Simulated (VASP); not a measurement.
# TaTeSe in VASP: single point with PBE+D3(BJ)

Aim: the single point of TaTeSe with PBE+D3(BJ).

Everything below comes from runs of VASP 6.6.1. Logs are shortened: lines on timing, memory, paths and dates and some standing lists are left out, and cuts for length are marked.

**1. The cell of the first run**

The cell holds a slab with vacuum, 3 atoms: a = 3.549 Å, b = 3.549 Å, c = 32.000 Å, α = 90.00°, β = 90.00°, γ = 120.00°.

**2. Single point, PBE+D3(BJ), non-collinear spin, zero start, spin-orbit coupling**

File INCAR:

```
SYSTEM = TaTeSe
PREC = Accurate
ENCUT = 520
EDIFF = 1E-6
ISMEAR = 0
SIGMA = 0.1
LREAL = .FALSE.
LASPH = .TRUE.
NELM = 150
ALGO = Normal
ISIF = 2
LWAVE = .FALSE.
LCHARG = .FALSE.
MAGMOM = 0 0 0 0 0 0 0 0 0
LORBIT = 11
LSORBIT = .TRUE.
GGA_COMPAT = .FALSE.
LORBMOM = .TRUE.
LMAXMIX = 4
LDIPOL = .TRUE.
IDIPOL = 3
DIPOL = 0.5 0.5 0.500
GGA = PE
IVDW = 12
NBANDS = 36
```

File KPOINTS:

```
Automatic mesh
0
G
  15 15 1
  0 0 0
```

File POSCAR:

```
TaTeSe
1.0
    3.5491653544      0.0000000000      0.0000000000
   -1.7745826772      3.0736673591      0.0000000000
    0.0000000000      0.0000000000     32.0000000000
Ta Se Te
1 1 1
Direct
    0.0000000000      0.0000000000      0.5031628330
    0.3333333333      0.6666666667      0.5531095413
    0.6666666667      0.3333333333      0.4437276258
```

Potentials or basis: VASP PAW PBE potentials, release 64 (Ta_pv, Se, Te).

On the command line:

```sh
cat potpaw_PBE.64/Ta_pv/POTCAR potpaw_PBE.64/Se/POTCAR potpaw_PBE.64/Te/POTCAR > POTCAR
mpirun -np 1 vasp_ncl > vasp.out
```

OUTCAR:

```text
SYSTEM = TaTeSe
   PREC = Accurate
   ENCUT = 520
   EDIFF = 1E-6
   ISMEAR = 0
   LREAL = .FALSE.
   LASPH = .TRUE.
   NELM = 150
   ISIF = 2
   LORBIT = 11
   LSORBIT = .TRUE.
   GGA = PE
   IVDW = 12
 IVDW          = 12

 ion  position               nearest neighbor table
   1  0.000  0.000  0.503-   2 2.60   2 2.60   2 2.60   3 2.80   3 2.80   3 2.80
   2  0.333  0.667  0.553-   1 2.60   1 2.60   1 2.60
   3  0.667  0.333  0.444-   1 2.80   1 2.80   1 2.80

  LATTYP: Found a hexagonal cell.
 ALAT       =     3.5491653544
 C/A-ratio  =     9.0162043198

  Lattice vectors:

 A1 = (   3.5491653544,   0.0000000000,   0.0000000000)
 A2 = (  -1.7745826772,   3.0736673591,   0.0000000000)
 A3 = (   0.0000000000,   0.0000000000,  32.0000000000)

Analysis of symmetry for initial positions (statically):
=====================================================================
 Subroutine PRICEL returns:
 Original cell was already a primitive cell.

 Routine SETGRP: Setting up the symmetry group for a
 hexagonal supercell.

 Subroutine GETGRP returns: Found  6 space group operations
 (whereof  6 operations were pure point group operations)
 out of a pool of 24 trial point group operations.

The static configuration has the point symmetry C_3v.

Analysis of symmetry for dynamics (positions and initial velocities):
=====================================================================
 Subroutine PRICEL returns:
 Original cell was already a primitive cell.

 Routine SETGRP: Setting up the symmetry group for a
 hexagonal supercell.

 Subroutine GETGRP returns: Found  6 space group operations
 (whereof  6 operations were pure point group operations)
 out of a pool of 24 trial point group operations.

The dynamic configuration has the point symmetry C_3v.

Analysis of structural, dynamic, and magnetic symmetry:
=====================================================================
 Subroutine PRICEL returns:
 Original cell was already a primitive cell.

 Routine SETGRP: Setting up the symmetry group for a
 hexagonal supercell.

 Subroutine GETGRP returns: Found  6 space group operations
 (whereof  6 operations were pure point group operations)
 out of a pool of 24 trial point group operations.

The overall configuration has the point symmetry C_3v.

 Subroutine INISYM returns: Found  6 space group operations
 (whereof  6 operations are pure point group operations),
 and found     1 'primitive' translations

----------------------------------------------------------------------------------------

                                     Primitive cell

  volume of cell :     349.0865

  direct lattice vectors                    reciprocal lattice vectors
     3.549165354  0.000000000  0.000000000     0.281756385  0.162672125  0.000000000
    -1.774582677  3.073667359  0.000000000     0.000000000  0.325344249  0.000000000
     0.000000000  0.000000000 32.000000000     0.000000000  0.000000000  0.031250000

  length of vectors
     3.549165354  3.549165354 32.000000000     0.325344249  0.325344249  0.031250000

  position of ions in fractional coordinates (direct lattice)
     0.000000000  0.000000000  0.503162833
     0.333333333  0.666666667  0.553109541
     0.666666667  0.333333333  0.443727626

  ion indices of the primitive-cell ions
   primitive index   ion index
                 1           1
                 2           2
                 3           3

----------------------------------------------------------------------------------------

 KPOINTS: Automatic mesh

Automatic generation of k-mesh.
 Grid dimensions read from file:
 generate k-points for:   15   15    1

 Generating k-lattice:

  Cartesian coordinates                     Fractional coordinates (reciprocal lattice)
     0.018783759  0.010844808  0.000000000     0.066666667 -0.000000000  0.000000000
     0.000000000  0.021689617  0.000000000     0.000000000  0.066666667  0.000000000
     0.000000000  0.000000000  0.031250000     0.000000000  0.000000000  1.000000000
[... 106 lines left out ...]
  ext. energy  EPLUGINS =         0.00000000
  ---------------------------------------------------
  free energy    TOTEN  =       -20.88022374 eV

  energy without entropy =      -20.86564911  energy(sigma->0) =      -20.87293643

 E-fermi :  -2.2721     XC(G=0):  -2.5053

 val. band max:       -2.2750191420   @ k =  -0.2667  -0.1333   0.0000
 cond. band min:      -2.2569070744   @ k =   0.2000   0.1333   0.0000
 fundamental gap:      0.0181120676
 Fermi energy:        -2.2720847685

 k-point     1 :       0.0000    0.0000    0.0000
  band No.  band energies     occupation
      1     -42.7237      1.00000
      2     -42.7237      1.00000
      3     -34.9262      1.00000
      4     -34.9262      1.00000
      5     -34.9243      1.00000
      6     -34.9243      1.00000
[... 901 lines left out ...]
     34       2.4336      0.00000
     35       3.2088      0.00000

 [... further k-points ...]

 [bands above 35 left out]

------------------------ aborting loop because EDIFF is reached ----------------------------------------

 vacuum level on the upper side and lower side of the slab       (xc-potential included)         0.237        -0.235

 Edisp (eV)   -1.02260

 E8    (eV) :    -0.5055

  FORCE on cell =-STRESS in cart. coord.  units (eV):
  Direction    XX          YY          ZZ          XY          YZ          ZX
  --------------------------------------------------------------------------------------
  -------------------------------------------------------------------------------------
  Total       0.07508     0.07508     0.18025     0.00000     0.00000    -0.00000
  in kB       0.34459     0.34459     0.82728     0.00000     0.00000    -0.00000
  external pressure =        0.51 kB  Pullay stress =        0.00 kB

 VOLUME and BASIS-vectors are now :
 -----------------------------------------------------------------------------
  energy-cutoff  :      520.00
  volume of cell :      349.09
      direct lattice vectors                 reciprocal lattice vectors
     3.549165354  0.000000000  0.000000000     0.281756385  0.162672125  0.000000000
    -1.774582677  3.073667359  0.000000000     0.000000000  0.325344249  0.000000000
     0.000000000  0.000000000 32.000000000     0.000000000  0.000000000  0.031250000

 POSITION                                       TOTAL-FORCE (eV/Angst)
 -----------------------------------------------------------------------------------
      0.00000      0.00000     16.10121         0.000000      0.000000      0.028456
     -0.00000      2.04911     17.69951         0.000000     -0.000000      0.039138
      1.77458      1.02456     14.19928        -0.000000      0.000000     -0.067594
 -----------------------------------------------------------------------------------
    total drift:                               -0.000000      0.000000     -0.000253

  FREE ENERGIE OF THE ION-ELECTRON SYSTEM (eV)
  ---------------------------------------------------
  free  energy   TOTEN  =       -21.9028244300 eV

  energy  without entropy=      -21.8882497986  energy(sigma->0) =      -21.89553711

 vacuum level on the upper side and lower side of the slab         2.395         1.915

 orbital moment (x)

 # of ion     p       d       tot
 ----------------------------------------
  1        -0.000  -0.000  -0.000
  2        -0.000  -0.000  -0.000
  3         0.000   0.000   0.000
 ----------------------------------------
            0.000   0.000   0.000

 orbital moment (y)

 # of ion     p       d       tot
 ----------------------------------------
  1         0.000   0.000   0.000
  2         0.000  -0.000   0.000
  3        -0.000   0.000   0.000
 ----------------------------------------
            0.000   0.000   0.000

 orbital moment (z)

 # of ion     p       d       tot
 ----------------------------------------
  1         0.000   0.000   0.000
  2         0.000   0.000   0.000
  3         0.000  -0.000  -0.000
 ----------------------------------------
            0.000   0.000   0.000

 Spin-Orbit-Coupling matrix elements

 Ion:    1  E_soc:     -1.3916223
 l=   1
     0.0000000    -0.2095136    -0.2099059
    -0.2095136     0.0000000    -0.2095136
    -0.2099059    -0.2095136     0.0000000
 l=   2
     0.0000000    -0.0040266     0.0000000    -0.0040266    -0.0163738
    -0.0040266     0.0000000    -0.0148169    -0.0047638    -0.0040266
     0.0000000    -0.0148169     0.0000000    -0.0148169     0.0000000
    -0.0040266    -0.0047638    -0.0148169     0.0000000    -0.0040266
    -0.0163738    -0.0040266     0.0000000    -0.0040266     0.0000000
 l=   3
     0.0000000     0.0000000     0.0000000     0.0000000     0.0000000     0.0000000     0.0000000
     0.0000000     0.0000000     0.0000000     0.0000000     0.0000000     0.0000000     0.0000000
     0.0000000     0.0000000     0.0000000     0.0000000     0.0000000     0.0000000     0.0000000
     0.0000000     0.0000000     0.0000000     0.0000000     0.0000000     0.0000000     0.0000000
[... 29 lines left out ...]
 l=   2
     0.0000000    -0.0000152     0.0000000    -0.0000152    -0.0000782
    -0.0000152     0.0000000    -0.0000360     0.0000513    -0.0000152
     0.0000000    -0.0000360     0.0000000    -0.0000360     0.0000000
    -0.0000152     0.0000513    -0.0000360     0.0000000    -0.0000152
    -0.0000782    -0.0000152     0.0000000    -0.0000152     0.0000000
 l=   3
     0.0000000     0.0000000     0.0000000     0.0000000     0.0000000     0.0000000     0.0000000
     0.0000000     0.0000000     0.0000000     0.0000000     0.0000000     0.0000000     0.0000000
     0.0000000     0.0000000     0.0000000     0.0000000     0.0000000     0.0000000     0.0000000
     0.0000000     0.0000000     0.0000000     0.0000000     0.0000000     0.0000000     0.0000000
     0.0000000     0.0000000     0.0000000     0.0000000     0.0000000     0.0000000     0.0000000
     0.0000000     0.0000000     0.0000000     0.0000000     0.0000000     0.0000000     0.0000000
     0.0000000     0.0000000     0.0000000     0.0000000     0.0000000     0.0000000     0.0000000

 total charge

# of ion       s       p       d       tot
------------------------------------------
    1        0.288   6.160   2.313   8.761
    2        1.469   2.360   0.053   3.883
    3        1.384   2.005   0.058   3.447
--------------------------------------------------
tot          3.141  10.525   2.425  16.091

 magnetization (x)

# of ion       s       p       d       tot
------------------------------------------
    1        0.000  -0.000  -0.000  -0.000
    2       -0.000   0.000   0.000  -0.000
    3        0.000  -0.000   0.000  -0.000
--------------------------------------------------
tot          0.000  -0.000  -0.000  -0.000

 magnetization (y)

# of ion       s       p       d       tot
------------------------------------------
    1        0.000   0.000   0.000   0.000
    2        0.000   0.000   0.000   0.000
    3        0.000   0.000   0.000   0.000
--------------------------------------------------
tot          0.000   0.000   0.000   0.000

 magnetization (z)

# of ion       s       p       d       tot
------------------------------------------
    1       -0.000   0.000   0.000   0.000
    2        0.000   0.000   0.000   0.000
    3        0.000   0.000   0.000   0.000
--------------------------------------------------
tot         -0.000   0.000   0.000   0.000
```

Run time: 28 min. Hardware: 1 thread of Intel Xeon 6975P-C (Granite Rapids), shared host; peak memory 1.7 GiB.

What came out:

```
Free energy                                           : -21.9028 eV
Largest force                                         : 0.068 eV/Å
Net moment                                            : 0.00 μB per cell
Valence electrons inside the program's atomic spheres : Ta 8.76; Se 3.88; Te 3.45
Dispersion energy per atom                            : -0.341 eV
```

Forces in eV/Å, atoms in the order of the input:
```
Ta   0.000  0.000  0.028
Se   0.000  0.000  0.039
Te   0.000  0.000 -0.068
```

Moments on the atoms (μB; x, y, z):
```
Ta  0.00 0.00 0.00
Se  0.00 0.00 0.00
Te  0.00 0.00 0.00
```
